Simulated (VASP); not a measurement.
# WS2 (R3m) in VASP: further runs, part 2 of 2

VASP 6.6.1.

### Step 3. Single point, PBEsol+D3(BJ)

Input file INCAR:

```
SYSTEM = WS2
PREC = Accurate
ENCUT = 520
EDIFF = 1E-6
ISMEAR = 0
SIGMA = 0.05
LREAL = .FALSE.
LASPH = .TRUE.
NELM = 60
ALGO = Normal
ISIF = 2
LWAVE = .FALSE.
LCHARG = .TRUE.
GGA = PS
IVDW = 12
LELF = .TRUE.
LVHAR = .TRUE.
NBANDS = 20
```

Input file KPOINTS:

```
regular mesh
0
G
  12 12 12
  0 0 0
```

Input file POSCAR:

```
WS2
1.0
    1.5815724761      0.9131212948      5.6845642714
   -1.5815724761      0.9131212948      5.6845642714
    0.0000000000     -1.8262425896      5.6845642714
W S
1 2
Direct
    0.9993606434      0.9993606434      0.9993606434
    0.7554860797      0.7554860797      0.7554860797
    0.5764532769      0.5764532769      0.5764532769
```

Potentials or basis: VASP PAW PBE potentials, release 64 (W_sv, S).

Command:

```sh
$ cat potpaw_PBE.64/W_sv/POTCAR potpaw_PBE.64/S/POTCAR > POTCAR
$ mpirun -np 1 vasp_std > vasp.out
```

OUTCAR:

```text
SYSTEM = WS2
   PREC = Accurate
   ENCUT = 520
   EDIFF = 1E-6
   ISMEAR = 0
   LREAL = .FALSE.
   LASPH = .TRUE.
   NELM = 60
   ISIF = 2
   GGA = PS
   IVDW = 12
 IVDW          = 12

 ion  position               nearest neighbor table
   1  0.999  0.999  0.999-   2 2.38   2 2.38   2 2.38   3 2.38   3 2.38   3 2.38
   2  0.755  0.755  0.755-   1 2.38   1 2.38   1 2.38
   3  0.576  0.576  0.576-   1 2.38   1 2.38   1 2.38

  LATTYP: Found a trigonal (rhomboedric) cell.
 ALAT       =     5.9707146098
 COS(alpha) =     0.8596683711

  Lattice vectors:

 A1 = (   1.5815724761,   0.9131212948,   5.6845642714)
 A2 = (  -1.5815724761,   0.9131212948,   5.6845642714)
 A3 = (   0.0000000000,  -1.8262425896,   5.6845642714)

Analysis of symmetry for initial positions (statically):
=====================================================================
 Subroutine PRICEL returns:
 Original cell was already a primitive cell.

 Routine SETGRP: Setting up the symmetry group for a
 trigonal (rhombohedral) supercell.

 Subroutine GETGRP returns: Found  6 space group operations
 (whereof  6 operations were pure point group operations)
 out of a pool of 12 trial point group operations.

The static configuration has the point symmetry C_3v.

Analysis of symmetry for dynamics (positions and initial velocities):
=====================================================================
 Subroutine PRICEL returns:
 Original cell was already a primitive cell.

 Routine SETGRP: Setting up the symmetry group for a
 trigonal (rhombohedral) supercell.

 Subroutine GETGRP returns: Found  6 space group operations
 (whereof  6 operations were pure point group operations)
 out of a pool of 12 trial point group operations.

The dynamic configuration has the point symmetry C_3v.

 Subroutine INISYM returns: Found  6 space group operations
 (whereof  6 operations are pure point group operations),
[... 114 lines left out ...]
   EFERMI_NEDOS =   21; number of points for ismear=-14 and -15
   IALGO  =     38    algorithm
   IMIX   =      4    mixing-type and parameters
     AMIX     =   0.40;   BMIX     =  1.00
     AMIX_MAG =   1.60;   BMIX_MAG =  1.00
  volume/ion in A,a.u.               =      16.42       110.80
  Fermi-wavevector in a.u.,A,eV,Ry     =   1.323053  2.500208 23.816584  1.750470
  Thomas-Fermi vector in A             =   2.452689
   LORBIT       =      0    0 simple, 1 ext, 2 COOP (PROOUT), +10 PAW based schemes
   GGA     = PS    functional components
   LHFCALC =     F    Hartree Fock is set to
   AEXX    =    0.0000 exact exchange contribution
   IVDW    =    12    specifies the selected vdW correction
   LEPSILON=     F    determine dielectric tensor
   LRPA    =     F    only Hartree local field effects (RPA)
 non-spin polarized calculation
 Gauss-broadening in eV      SIGMA  =   0.05
  energy-cutoff  :      520.00
  volume of cell :       49.26
 maximum number of plane-waves:      1348
 NGX is ok and might be reduce to    48

 number of electron      26.0000000 magnetization

 Free energy of the ion-electron system (eV)
  ---------------------------------------------------
  ext. energy  EPLUGINS =         0.00000000
  ---------------------------------------------------
  free energy    TOTEN  =       -25.18003771 eV

  energy without entropy =      -25.18003771  energy(sigma->0) =      -25.18003771

 E-fermi :   9.2369     XC(G=0): -11.6167

 val. band max:        8.8833758197   @ k =   0.5000   0.5000   0.5000
 cond. band min:       9.4683988903   @ k =  -0.1667   0.5000   0.1667
 fundamental gap:      0.5850230706
 Fermi energy:         9.2369019634

 k-point     1 :       0.0000    0.0000    0.0000
  band No.  band energies     occupation
      1     -66.1303      2.00000
      2     -30.4158      2.00000
      3     -30.2500      2.00000
      4     -30.2500      2.00000
      5      -7.5595      2.00000
      6      -5.0204      2.00000
[... 541 lines left out ...]
     19      16.4647      0.00000
     20      16.9614      0.00000

 [... further k-points ...]

------------------------ aborting loop because EDIFF is reached ----------------------------------------

 Edisp (eV)   -1.25536

 E8    (eV) :    -0.8150

  FORCE on cell =-STRESS in cart. coord.  units (eV):
  Direction    XX          YY          ZZ          XY          YZ          ZX
  --------------------------------------------------------------------------------------
  -------------------------------------------------------------------------------------
  Total      -0.62132    -0.62132     1.95765     0.00000     0.00000     0.00000
  in kB     -20.20962   -20.20962    63.67646     0.00000     0.00000     0.00000
  external pressure =        7.75 kB  Pullay stress =        0.00 kB

 VOLUME and BASIS-vectors are now :
 -----------------------------------------------------------------------------
  energy-cutoff  :      520.00
  volume of cell :       49.26
      direct lattice vectors                 reciprocal lattice vectors
     1.581572476  0.913121295  5.684564271     0.316141061  0.182524126  0.058638326
    -1.581572476  0.913121295  5.684564271    -0.316141061  0.182524126  0.058638326
     0.000000000 -1.826242590  5.684564271     0.000000000 -0.365048253  0.058638326

 POSITION                                       TOTAL-FORCE (eV/Angst)
 -----------------------------------------------------------------------------------
      0.00000      0.00000     17.04279         0.000000      0.000000      0.002987
      0.00000      0.00000     12.88383         0.000000      0.000000      0.515632
      0.00000      0.00000      9.83066         0.000000     -0.000000     -0.518619
 -----------------------------------------------------------------------------------
    total drift:                               -0.000000      0.000000     -0.000119

  FREE ENERGIE OF THE ION-ELECTRON SYSTEM (eV)
  ---------------------------------------------------
  free  energy   TOTEN  =       -26.4354015603 eV

  energy  without entropy=      -26.4354015603  energy(sigma->0) =      -26.43540156
```

OSZICAR:

```text
N       E                     dE             d eps       ncg     rms          rms(c)
DAV:   1     0.197808181950E+03    0.19781E+03   -0.13069E+04  7560   0.131E+03
DAV:   2    -0.160989244917E+02   -0.21391E+03   -0.20687E+03  8760   0.348E+02
DAV:   3    -0.262875381523E+02   -0.10189E+02   -0.10069E+02  9444   0.711E+01
DAV:   4    -0.264273395004E+02   -0.13980E+00   -0.13967E+00  9124   0.889E+00
DAV:   5    -0.264293941526E+02   -0.20547E-02   -0.20545E-02  9216   0.115E+00    0.292E+01
DAV:   6    -0.253491922520E+02    0.10802E+01   -0.50333E+00  8380   0.157E+01    0.120E+01
DAV:   7    -0.252258692493E+02    0.12332E+00   -0.10960E+00  7904   0.600E+00    0.560E+00
DAV:   8    -0.251820845219E+02    0.43785E-01   -0.22055E-01  8820   0.317E+00    0.132E+00
DAV:   9    -0.251803875219E+02    0.16970E-02   -0.10119E-02  9460   0.702E-01    0.554E-01
DAV:  10    -0.251800621444E+02    0.32538E-03   -0.40073E-03  8924   0.440E-01    0.596E-02
DAV:  11    -0.251800329574E+02    0.29187E-04   -0.44807E-04  8468   0.142E-01    0.515E-02
DAV:  12    -0.251800383938E+02   -0.54364E-05   -0.55588E-05  8896   0.591E-02    0.179E-02
DAV:  13    -0.251800377136E+02    0.68023E-06   -0.98788E-06  8696   0.234E-02
   1 F= -.26435402E+02 E0= -.26435402E+02  d E =-.183233E-12
```

stdout:

```text
POSCAR found type information on POSCAR W S
 POSCAR found :  2 types and       3 ions
 scaLAPACK will be used
 -----------------------------------------------------------------------------
|                                                                             |
|                                                                             |
|     You enforced a specific xc type in the INCAR file but a different       |
|     I HOPE YOU KNOW WHAT YOU ARE DOING!                                     |
|                                                                             |
 -----------------------------------------------------------------------------

 LDA part: xc-table for (Slater+PW92), standard interpolation
 POSCAR, INCAR and KPOINTS ok, starting setup
 FFT: planning ... GRIDC
 FFT: planning ... GRID_SOFT
 FFT: planning ... GRID
 WAVECAR not read
 entering main loop
```

Wall time 5.6 min (1 thread of AMD EPYC 9R45 (Zen 5), shared host); peak memory 0.41 GiB.

What came out:

```
Free energy                : -26.4354 eV
Pressure                   : 0.8 GPa
Largest force              : 0.519 eV/Å
Band gap on the k mesh     : 0.58 eV (least direct gap 1.75 eV)
Dispersion energy per atom : -0.418 eV
```

Forces on the atoms (eV/Å):
```
W    0.000  0.000  0.003
S    0.000  0.000  0.516
S    0.000  0.000 -0.519
```

Stress tensor (GPa, compression positive):
```
-2.02  0.00  0.00
 0.00 -2.02  0.00
 0.00  0.00  6.37
```

Caveat: the stress differs along the axes, from -2 to 6 GPa; the PAW data sets were made with another functional, which shifts forces and pressure a little; spin-orbit coupling is left out, which moves the levels of the heavy elements.
